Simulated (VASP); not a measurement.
A run of VASP 6.6.1 is set up as follows.

File INCAR:

```
SYSTEM = Ga5CoF
ALGO     = Normal         ! electronic algorithm
EDIFF    = 1E-6           ! SCF threshold, eV
ENCUT    = 520            ! plane-wave cutoff, eV
GGA      = PE             ! functional
ISIF     = 2              ! what is computed and relaxed
ISMEAR   = 1              ! smearing method
LASPH    = .True.         ! aspherical terms in the spheres
LCHARG   = .False.        ! write CHGCAR
LREAL    = .False.        ! projectors in reciprocal space
LWAVE    = .False.        ! write WAVECAR
NBANDS   = 50             ! bands
NELM     = 60             ! most SCF steps
PREC     = Accurate       ! precision mode
SIGMA    = 0.011          ! smearing width, eV
```

File KPOINTS:

```
k-points
0
Gamma
  6 6 4
  0 0 0
```

File POSCAR:

```
Ga5CoF
1.0
    4.0469260000      0.0000000000      0.0000000000
    0.0000000000      4.0469260000      0.0000000000
    0.0000000000      0.0000000000      6.4274710000
Ga F Co
5 1 1
Direct
    0.0000000000      0.5000000000      0.3048000000
    0.5000000000      0.0000000000      0.3048000000
    0.0000000000      0.5000000000      0.6952000000
    0.5000000000      0.0000000000      0.6952000000
    0.5000000000      0.5000000000      0.0000000000
    0.0000000000      0.0000000000      0.0000000000
    0.0000000000      0.0000000000      0.5000000000
```

Potentials or basis: VASP PAW PBE potentials, release 64 (Ga_d, F, Co).

The run is started by

```sh
$ cat potpaw_PBE.64/Ga_d/POTCAR potpaw_PBE.64/F/POTCAR potpaw_PBE.64/Co/POTCAR > POTCAR
$ mpirun -np 1 vasp_std > vasp.out
```

(1) Predict the largest force.

(2) Estimate the pressure.

(3) Predict the band gap on the k mesh.

Results:

(1) 0.952 eV/Å.

(2) 8.2 GPa.

(3) zero (an odd number of electrons rules out a gap without spin polarisation).

Caveat: the cell stands under pressure; an odd number of electrons without spin polarisation forces a metal; a magnetic or distorted state may lie lower; the run has no spin polarisation.

Time and hardware: the PBE single point behind this (7 atoms in its input) took 4.7 min on one MPI rank of Intel Xeon Platinum 8375C (Ice Lake). The host was shared with other jobs, which can slow a run.
